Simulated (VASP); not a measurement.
A run of VASP 6.6.1:

The input INCAR:

```
SYSTEM = PbSe
PREC = Accurate
ENCUT = 400
EDIFF = 1E-8
ISMEAR = -1
SIGMA = 0.02
LREAL = .False.
LASPH = .True.
NELM = 120
ALGO = Normal
ISIF = 2
LWAVE = .False.
LCHARG = .False.
GGA = PS
LEFG = .True.
NBANDS = 94
GGA_COMPAT = .False.
```

Contents of KPOINTS:

```
Automatic mesh
0
Gamma
  3 3 3
  0 0 0
```

File POSCAR:

```
PbSe
1.0
    0.0000000000      6.1213000000      6.1213000000
    6.1213000000      0.0000000000      6.1213000000
    6.1213000000      6.1213000000      0.0000000000
Pb Se
8 8
Direct
    0.0000000000      0.0000000000      0.0000000000
    0.0000000000      0.0000000000      0.5000000000
    0.0000000000      0.5000000000      0.0000000000
    0.0000000000      0.5000000000      0.5000000000
    0.5000000000      0.0000000000      0.0000000000
    0.5000000000      0.0000000000      0.5000000000
    0.5000000000      0.5000000000      0.0000000000
    0.5000000000      0.5000000000      0.5000000000
    0.2500000000      0.2500000000      0.2500000000
    0.2500000000      0.2500000000      0.7500000000
    0.2500000000      0.7500000000      0.2500000000
    0.2500000000      0.7500000000      0.7500000000
    0.7500000000      0.2500000000      0.2500000000
    0.7500000000      0.2500000000      0.7500000000
    0.7500000000      0.7500000000      0.2500000000
    0.7500000000      0.7500000000      0.7500000000
```

Potentials or basis: VASP PAW PBE potentials, release 64 (Pb_d, Se).

Launch:

```sh
$ cat potpaw_PBE.64/Pb_d/POTCAR potpaw_PBE.64/Se/POTCAR > POTCAR
$ mpirun -np 1 vasp_std > vasp.out
```

Hardware: 1 thread of Intel Xeon 8259CL, with other jobs on the host.

Question: Estimate the wall time of this run.

Answer: It took 4.5 min on 1 thread of Intel Xeon 8259CL, on a shared host, peak memory 0.43 GiB. Counts: scf iterations 18, k points 4.
